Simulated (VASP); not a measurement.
# GaSb (P1) in VASP: further runs, part 2 of 2

VASP 6.6.1. The steps go on from the part before.

### Step 3. Single point, PBEsol

INCAR

```
SYSTEM = GaSb
PREC = Accurate ; ENCUT = 520
EDIFF = 1E-7 ; ISMEAR = 0
SIGMA = 0.02 ; LREAL = .FALSE.
LASPH = .TRUE. ; NELM = 60
ALGO = Normal ; ISIF = 2
LWAVE = .FALSE. ; LCHARG = .FALSE.
GGA = PS ; NBANDS = 16
```

KPOINTS

```
regular mesh
0
G
  3 3 3
  0 0 0
```

POSCAR

```
GaSb
1.0
   -0.0043400000      3.0685300000      3.0725500000
    3.0814400000      0.0152100000      3.0530000000
    3.0687600000      3.0363000000      0.0278900000
Ga Sb
1 1
Direct
    0.9957627189     -0.0006909618      0.9996181868
    0.2385500000      0.2593200000      0.2509600000
```

Potentials or basis: VASP PAW PBE potentials, release 64 (Ga_d, Sb).

The run is started by

```
> cat potpaw_PBE.64/Ga_d/POTCAR potpaw_PBE.64/Sb/POTCAR > POTCAR
> mpirun -np 1 vasp_std > vasp.out
```

OUTCAR:

```text
SYSTEM = GaSb
   PREC = Accurate
   ENCUT = 520
   EDIFF = 1E-7
   ISMEAR = 0
   LREAL = .FALSE.
   LASPH = .TRUE.
   NELM = 60
   ISIF = 2
   GGA = PS

 ion  position               nearest neighbor table
   1  0.996  0.999  1.000-   2 2.61   2 2.62   2 2.67   2 2.69
   2  0.239  0.259  0.251-   1 2.61   1 2.62   1 2.67   1 2.69

  LATTYP: Found a triclinic cell.
 ALAT       =     4.3411039418
 B/A-ratio  =     1.4028294758
 C/A-ratio  =     2.2413917862
 COS(alpha) =     0.0003879626
 COS(beta)  =     0.6734435899
 COS(gamma) =     0.7053486803

  Lattice vectors:

 A1 = (  -3.0857800000,   3.0533200000,   0.0195500000)
 A2 = (  -0.0170200000,   6.0896200000,   0.0474400000)
 A3 = (  -9.2359800000,   0.0018100000,  -3.0613400000)

Analysis of symmetry for initial positions (statically):
=====================================================================
 Subroutine PRICEL returns:
 Original cell was already a primitive cell.

 Routine SETGRP: Setting up the symmetry group for a
 triclinic supercell.

 Subroutine GETGRP returns: Found  1 space group operations
 (whereof  1 operations were pure point group operations)
 out of a pool of  2 trial point group operations.

The static configuration has the point symmetry C_1 .

Analysis of symmetry for dynamics (positions and initial velocities):
=====================================================================
 Subroutine PRICEL returns:
 Original cell was already a primitive cell.

 Routine SETGRP: Setting up the symmetry group for a
 triclinic supercell.

 Subroutine GETGRP returns: Found  1 space group operations
 (whereof  1 operations were pure point group operations)
 out of a pool of  2 trial point group operations.

The dynamic configuration has the point symmetry C_1 .

 Subroutine INISYM returns: Found  1 space group operations
[... 100 lines left out ...]
   EFERMI =   0.00;   METHOD = LEGACY
   ISMEAR =     0;   SIGMA  =   0.02  broadening in eV -4-tet -1-fermi 0-gaus
   EFERMI_NEDOS =   21; number of points for ismear=-14 and -15
   IALGO  =     38    algorithm
   IMIX   =      4    mixing-type and parameters
     AMIX     =   0.40;   BMIX     =  1.00
     AMIX_MAG =   1.60;   BMIX_MAG =  1.00
  volume/ion in A,a.u.               =      28.56       192.76
  Fermi-wavevector in a.u.,A,eV,Ry     =   1.113985  2.105127 16.884333  1.240963
  Thomas-Fermi vector in A             =   2.250576
   LORBIT       =      0    0 simple, 1 ext, 2 COOP (PROOUT), +10 PAW based schemes
   GGA     = PS    functional components
   LHFCALC =     F    Hartree Fock is set to
   AEXX    =    0.0000 exact exchange contribution
   IVDW    =     0    specifies the selected vdW correction
   LEPSILON=     F    determine dielectric tensor
   LRPA    =     F    only Hartree local field effects (RPA)
 non-spin polarized calculation
 Gauss-broadening in eV      SIGMA  =   0.02
  energy-cutoff  :      520.00
  volume of cell :       57.13
 maximum number of plane-waves:      1549
   NGX = 17   NGY = 17   NGZ = 17

 number of electron      17.9999998 magnetization

 Free energy of the ion-electron system (eV)
  ---------------------------------------------------
  ext. energy  EPLUGINS =         0.00000000
  ---------------------------------------------------
  free energy    TOTEN  =        -7.52353321 eV

  energy without entropy =       -7.52306561  energy(sigma->0) =       -7.52329941

 E-fermi :   4.9204     XC(G=0):  -9.2101

 val. band max:        4.9051697027   @ k =   0.0000   0.0000   0.0000
 cond. band min:       4.9356539094   @ k =   0.0000   0.0000   0.0000
 fundamental gap:      0.0304842067
 Fermi energy:         4.9204118061

 k-point     1 :       0.0000    0.0000    0.0000
  band No.  band energies     occupation
      1     -10.1933      2.00000
      2     -10.1902      2.00000
      3     -10.1878      2.00000
      4     -10.1417      2.00000
      5     -10.1403      2.00000
      6      -6.6732      2.00000
[... 243 lines left out ...]
      3     -10.1729      2.00000
      4     -10.1459      2.00000
      5     -10.1395      2.00000
      6      -4.4280      2.00000
[... 8 lines left out ...]
     15      12.8385      0.00000
     16      16.7128      0.00000

------------------------ aborting loop because EDIFF is reached ----------------------------------------

  FORCE on cell =-STRESS in cart. coord.  units (eV):
  Direction    XX          YY          ZZ          XY          YZ          ZX
  --------------------------------------------------------------------------------------
  -------------------------------------------------------------------------------------
  Total        0.8401501      0.8986638      0.8457295     -0.0185165     -0.5702833      0.0807486
  in kB       23.5618276     25.2028309     23.7183001     -0.5192903    -15.9934709      2.2645766
  external PRESSURE =      24.1609862 kB  Pullay stress =       0.0000000 kB

 VOLUME and BASIS-vectors are now :
 -----------------------------------------------------------------------------
  energy-cutoff  :      520.00
  volume of cell :       57.13
      direct lattice vectors                 reciprocal lattice vectors
    -0.004340000  3.068530000  3.072550000    -0.162253142  0.162490905  0.162955072
     3.081440000  0.015210000  3.053000000     0.161801579 -0.165047505  0.165060110
     3.068760000  3.036300000  0.027890000     0.163164915  0.165959278 -0.165511672

 POSITION                                       TOTAL-FORCE (eV/Angst)
 -----------------------------------------------------------------------------------
      6.14258      6.10587      6.13830         0.237897     -0.074262      0.080800
      1.56818      1.49793      1.53166        -0.237897      0.074262     -0.080800
 -----------------------------------------------------------------------------------
    total drift:                               -0.000254      0.000300     -0.000872

  FREE ENERGIE OF THE ION-ELECTRON SYSTEM (eV)
  ---------------------------------------------------
  free  energy   TOTEN  =        -7.5235332136 eV

  energy  without entropy=       -7.5230656063  energy(sigma->0) =       -7.52329941
```

Wall time 29 s (1 thread of Intel Xeon 6975P-C, shared host); peak memory 0.15 GiB.

Results:

```yaml
Free_energy: -7.5235 eV
Pressure: 2.4 GPa
Largest_force: 0.262 eV/Å
Band_gap_on_the_k_mesh: 0.03 eV, direct
```

Forces on the atoms (eV/Å):
```
Ga   0.238 -0.074  0.081
Sb  -0.238  0.074 -0.081
```

Levels at points of the mesh, in eV from the valence-band top:
```tsv
k point	band 7	band 8	band 9	band 10	band 11	band 12
(0.00, 0.00, 0.00)	-0.17	-0.08	0.00	0.03	2.47	2.68
```

Caveat: the k points lie up to 0.60 Å⁻¹ apart; the PAW data sets were made with another functional, which shifts forces and pressure a little; spin-orbit coupling is left out, which moves the levels of the heavy elements. A k mesh can miss the band edges.

### Step 4. Single point, PBEsol

This run uses another cell than the first one, of 28.71 Å³/atom, 1.005 times its volume.

INCAR

```
PREC = Accurate
ENCUT = 520
EDIFF = 1E-6
ISMEAR = 0
SIGMA = 0.02
LREAL = F
LASPH = T
NELM = 80
ALGO = Normal
ISIF = 2
LWAVE = F
LCHARG = F
GGA = PS
NBANDS = 16
```

KPOINTS

```
regular mesh
0
Gamma
  3 3 3
```

POSCAR

```
GaSb
1.0
   -0.0043472213      3.0736357166      3.0776624054
    3.0865671975      0.0152353079      3.0580798763
    3.0738660993      3.0413520892      0.0279364061
Ga Sb
1 1
Direct
    0.9983700000      0.0019500000      0.9969700000
    0.2385500000      0.2593200000      0.2509600000
```

The run is started by

```
> cat potpaw_PBE.64/Ga_d/POTCAR potpaw_PBE.64/Sb/POTCAR > POTCAR
> mpirun -np 1 vasp_std > vasp.out
```

Wall time 28 s (1 thread of Intel Xeon 6975P-C, shared host); peak memory 0.15 GiB.

The run converged. Its results:

```yaml
Free_energy: -7.5285 eV
Pressure: 2.2 GPa
Largest_force: 0.216 eV/Å
Band_gap_on_the_k_mesh: 0.08 eV, direct
```

Forces on the atoms (eV/Å):
```
Ga   0.216 -0.007  0.010
Sb  -0.216  0.007 -0.010
```

Stress tensor (GPa, compression positive):
```
 2.10  0.32  0.14
 0.32  2.32 -1.58
 0.14 -1.58  2.14
```

Levels at points of the mesh, in eV from the valence-band top:
```
           k point  band 5  band 6  band 7  band 8  band 9  band 10  band 11  band 12  band 13  band 14
(0.00, 0.00, 0.00)  -15.00  -11.51   -0.11   -0.07    0.00     0.08     2.50     2.72     2.87     5.61
```

Caveat: the k points lie up to 0.60 Å⁻¹ apart; the PAW data sets were made with another functional, which shifts forces and pressure a little; spin-orbit coupling is left out, which moves the levels of the heavy elements. A k mesh can miss the band edges.

### Step 5. Single point, PBEsol

This run uses another cell than the first one, of 28.42 Å³/atom, 0.995 times its volume.

INCAR

```
SYSTEM = GaSb
PREC = Accurate ; ENCUT = 520
EDIFF = 1E-6 ; ISMEAR = 0
SIGMA = 0.02 ; LREAL = .FALSE.
LASPH = .TRUE. ; NELM = 60
ALGO = Normal ; ISIF = 2
LWAVE = .FALSE. ; LCHARG = .TRUE.
GGA = PS ; LELF = .TRUE.
LVHAR = .TRUE. ; NBANDS = 16
```

KPOINTS

```
regular mesh
0
G
  3 3 3
  0 0 0
```

POSCAR

```
GaSb
1.0
   -0.0043327546      3.0634072359      3.0674205247
    3.0762956833      0.0151846076      3.0479031625
    3.0636368519      3.0312310423      0.0278434390
Ga Sb
1 1
Direct
    0.9983700000      0.0019500000      0.9969700000
    0.2385500000      0.2593200000      0.2509600000
```

Potentials or basis: VASP PAW PBE potentials, release 64 (Ga_d, Sb).

The run is started by

```
> cat potpaw_PBE.64/Ga_d/POTCAR potpaw_PBE.64/Sb/POTCAR > POTCAR
> mpirun -np 1 vasp_std > vasp.out
```

OUTCAR:

```text
SYSTEM = GaSb
   PREC = Accurate
   ENCUT = 520
   EDIFF = 1E-6
   ISMEAR = 0
   LREAL = .FALSE.
   LASPH = .TRUE.
   NELM = 60
   ISIF = 2
   GGA = PS

 ion  position               nearest neighbor table
   1  0.998  0.002  0.997-   2 2.61   2 2.61   2 2.66   2 2.69
   2  0.239  0.259  0.251-   1 2.61   1 2.61   1 2.66   1 2.69

  LATTYP: Found a triclinic cell.
 ALAT       =     4.3338566764
 B/A-ratio  =     1.4028294758
 C/A-ratio  =     2.2413917862
 COS(alpha) =     0.0003879627
 COS(beta)  =     0.6734435899
 COS(gamma) =     0.7053486803

  Lattice vectors:

 A1 = (  -3.0806284379,   3.0482226283,   0.0195173622)
 A2 = (  -0.0169915860,   6.0794536706,   0.0473608012)
 A3 = (  -9.2205609731,   0.0018069784,  -3.0562292393)

Analysis of symmetry for initial positions (statically):
=====================================================================
 Subroutine PRICEL returns:
 Original cell was already a primitive cell.

 Routine SETGRP: Setting up the symmetry group for a
 triclinic supercell.

 Subroutine GETGRP returns: Found  1 space group operations
 (whereof  1 operations were pure point group operations)
 out of a pool of  2 trial point group operations.

The static configuration has the point symmetry C_1 .

Analysis of symmetry for dynamics (positions and initial velocities):
=====================================================================
 Subroutine PRICEL returns:
 Original cell was already a primitive cell.

 Routine SETGRP: Setting up the symmetry group for a
 triclinic supercell.

 Subroutine GETGRP returns: Found  1 space group operations
 (whereof  1 operations were pure point group operations)
 out of a pool of  2 trial point group operations.

The dynamic configuration has the point symmetry C_1 .

 Subroutine INISYM returns: Found  1 space group operations
[... 100 lines left out ...]
   EFERMI =   0.00;   METHOD = LEGACY
   ISMEAR =     0;   SIGMA  =   0.02  broadening in eV -4-tet -1-fermi 0-gaus
   EFERMI_NEDOS =   21; number of points for ismear=-14 and -15
   IALGO  =     38    algorithm
   IMIX   =      4    mixing-type and parameters
     AMIX     =   0.40;   BMIX     =  1.00
     AMIX_MAG =   1.60;   BMIX_MAG =  1.00
  volume/ion in A,a.u.               =      28.42       191.80
  Fermi-wavevector in a.u.,A,eV,Ry     =   1.115848  2.108647 16.940850  1.245117
  Thomas-Fermi vector in A             =   2.252457
   LORBIT       =      0    0 simple, 1 ext, 2 COOP (PROOUT), +10 PAW based schemes
   GGA     = PS    functional components
   LHFCALC =     F    Hartree Fock is set to
   AEXX    =    0.0000 exact exchange contribution
   IVDW    =     0    specifies the selected vdW correction
   LEPSILON=     F    determine dielectric tensor
   LRPA    =     F    only Hartree local field effects (RPA)
 non-spin polarized calculation
 Gauss-broadening in eV      SIGMA  =   0.02
  energy-cutoff  :      520.00
  volume of cell :       56.84
 maximum number of plane-waves:      1539
   NGX = 17   NGY = 17   NGZ = 17

 number of electron      17.9999994 magnetization

 Free energy of the ion-electron system (eV)
  ---------------------------------------------------
  ext. energy  EPLUGINS =         0.00000000
  ---------------------------------------------------
  free energy    TOTEN  =        -7.51978953 eV

  energy without entropy =       -7.51957316  energy(sigma->0) =       -7.51968135

 E-fermi :   4.9788     XC(G=0):  -9.2320

 val. band max:        4.9555825802   @ k =   0.0000   0.0000   0.0000
 cond. band min:       5.0020837545   @ k =   0.0000   0.0000   0.0000
 fundamental gap:      0.0465011743
 Fermi energy:         4.9788331673

 k-point     1 :       0.0000    0.0000    0.0000
  band No.  band energies     occupation
      1     -10.1570      2.00000
      2     -10.1506      2.00000
      3     -10.1500      2.00000
      4     -10.1027      2.00000
      5     -10.1016      2.00000
      6      -6.6573      2.00000
[... 243 lines left out ...]
      3     -10.1346      2.00000
      4     -10.1067      2.00000
      5     -10.1006      2.00000
      6      -4.3814      2.00000
[... 8 lines left out ...]
     15      12.9123      0.00000
     16      16.8012      0.00000

------------------------ aborting loop because EDIFF is reached ----------------------------------------

  FORCE on cell =-STRESS in cart. coord.  units (eV):
  Direction    XX          YY          ZZ          XY          YZ          ZX
  --------------------------------------------------------------------------------------
  -------------------------------------------------------------------------------------
  Total        0.8811355      0.9913435      0.9242025      0.0850814     -0.5501559      0.0293871
  in kB       24.8354311     27.9417218     26.0493051      2.3980800    -15.5065364      0.8282967
  external PRESSURE =      26.2754860 kB  Pullay stress =       0.0000000 kB

 VOLUME and BASIS-vectors are now :
 -----------------------------------------------------------------------------
  energy-cutoff  :      520.00
  volume of cell :       56.84
      direct lattice vectors                 reciprocal lattice vectors
    -0.004332755  3.063407236  3.067420525    -0.162524468  0.162762629  0.163227572
     3.076295683  0.015184608  3.047903162     0.162072151 -0.165323505  0.165336130
     3.063636852  3.031231042  0.027843439     0.163437766  0.166236803 -0.165788448

 POSITION                                       TOTAL-FORCE (eV/Angst)
 -----------------------------------------------------------------------------------
      3.05603      6.08049      3.09612         0.247609     -0.007415      0.005032
      1.56556      1.49543      1.52910        -0.247609      0.007415     -0.005032
 -----------------------------------------------------------------------------------
    total drift:                               -0.000206      0.000066     -0.000399

  FREE ENERGIE OF THE ION-ELECTRON SYSTEM (eV)
  ---------------------------------------------------
  free  energy   TOTEN  =        -7.5197895273 eV

  energy  without entropy=       -7.5195731641  energy(sigma->0) =       -7.51968135
```

OSZICAR:

```text
N       E                     dE             d eps       ncg     rms          rms(c)
DAV:   1     0.826896799791E+02    0.82690E+02   -0.86431E+03   448   0.139E+03
DAV:   2    -0.136667202740E+01   -0.84056E+02   -0.80942E+02   560   0.291E+02
DAV:   3    -0.754294274798E+01   -0.61763E+01   -0.61618E+01   480   0.631E+01
DAV:   4    -0.765651868145E+01   -0.11358E+00   -0.11355E+00   592   0.100E+01
DAV:   5    -0.765893532952E+01   -0.24166E-02   -0.24166E-02   536   0.126E+00    0.332E+00
DAV:   6    -0.755290650813E+01    0.10603E+00   -0.13297E-01   704   0.540E+00    0.196E+00
DAV:   7    -0.751800152428E+01    0.34905E-01   -0.55156E-02   520   0.163E+00    0.533E-01
DAV:   8    -0.751896117518E+01   -0.95965E-03   -0.69794E-03   544   0.606E-01    0.140E-01
DAV:   9    -0.751969318640E+01   -0.73201E-03   -0.73189E-04   544   0.178E-01    0.311E-02
DAV:  10    -0.751976082197E+01   -0.67636E-04   -0.55465E-05   504   0.450E-02    0.147E-02
DAV:  11    -0.751978806360E+01   -0.27242E-04   -0.29718E-05   544   0.299E-02    0.368E-03
DAV:  12    -0.751978945182E+01   -0.13882E-05   -0.20275E-06   528   0.934E-03    0.244E-03
DAV:  13    -0.751978952731E+01   -0.75492E-07   -0.13915E-07   440   0.225E-03
   1 F= -.75197895E+01 E0= -.75196813E+01  d E =-.216363E-03
```

stdout:

```text
POSCAR found type information on POSCAR GaSb
 POSCAR found :  2 types and       2 ions
 scaLAPACK will be used
 -----------------------------------------------------------------------------
|                                                                             |
|                                                                             |
|     You enforced a specific xc type in the INCAR file but a different       |
|     I HOPE YOU KNOW WHAT YOU ARE DOING!                                     |
|                                                                             |
 -----------------------------------------------------------------------------

 LDA part: xc-table for (Slater+PW92), standard interpolation
 POSCAR, INCAR and KPOINTS ok, starting setup
 FFT: planning ... GRIDC
 FFT: planning ... GRID_SOFT
 FFT: planning ... GRID
 WAVECAR not read
 entering main loop
```

Wall time 30 s (1 thread of Intel Xeon 6975P-C, shared host); peak memory 0.15 GiB.

Results:

```
Free energy            : -7.5198 eV
Pressure               : 2.6 GPa
Largest force          : 0.248 eV/Å
Band gap on the k mesh : 0.05 eV, direct
```

Forces on the atoms (eV/Å):
```
Ga   0.248 -0.007  0.005
Sb  -0.248  0.007 -0.005
```

Caveat: the k points lie up to 0.60 Å⁻¹ apart; the PAW data sets were made with another functional, which shifts forces and pressure a little; spin-orbit coupling is left out, which moves the levels of the heavy elements.

### Step 6. Overview

```tsv
cell	gap on the mesh (eV)	pressure (GPa)	largest force (eV/Å)
a = 4.342, b = 4.338, c = 4.317 Å, angles 59.2, 59.9, 60.0°, 2 atoms	0.03	2.4	0.26
a = 4.350, b = 4.345, c = 4.324 Å, angles 59.2, 59.9, 60.0°, 2 atoms	0.08	2.2	0.22
a = 4.335, b = 4.331, c = 4.310 Å, angles 59.2, 59.9, 60.0°, 2 atoms	0.05	2.6	0.25
```

Alike in all rows: task single point; level PBEsol; potentials or basis VASP PAW PBE potentials, release 64 (Ga_d, Sb); no spin polarisation; k mesh 3 × 3 × 3; cutoff (eV) 520; smearing gaussian 0.02 eV.

Caveats: all runs use coarse meshes; the PAW data sets were made with another functional, which shifts forces and pressure a little; spin-orbit coupling is left out, which moves the levels of the heavy elements.

Total energies depend on the potentials used, so only differences within one code and one set of settings carry meaning.
